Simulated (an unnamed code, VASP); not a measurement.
**C in VASP and in the unnamed code**

```xyz
3
Lattice="3.3438 0.0000 0.0000 -1.6719 2.8958 0.0000 0.0000 0.0000 2.0498" Properties=species:S:1:pos:R:3 pbc="T T T"
C     0.0000    0.0000    0.0000
C     0.0000    1.9306    1.0249
C     1.6719    0.9653    1.0249
```

Alike in both runs: task relaxation of cell and atoms; functional BLYP; k mesh 11 × 11 × 15; occupations fermi-dirac, width 0.1 eV; no spin polarisation.

|  | VASP | unnamed code |
| --- | --- | --- |
| version | VASP 6.6.1 | unnamed code |
| potentials or method | VASP PAW PBE potentials, release 64 (C), cutoff 600 eV | plane waves (420 eV) with PAW, scalar-relativistic |
| valence electrons in the cell | 12 | 12 |

The unnamed code gave:

| Property | Result |
| --- | --- |
| relaxed volume (Å³/atom) | 16.86 |
| relaxed cell length with the largest relative difference (Å) | 6.744 |

Which values does VASP return?

Relaxed volume (Å³/atom): 9.29; relaxed cell length with the largest relative difference (Å): 5.017.

VASP's potentials were made for PBE, not for BLYP. One of these differences is far larger than is usual between the two programs; its cause wasn't traced.

Noted on VASP's run: the volume moved by over 15 %.
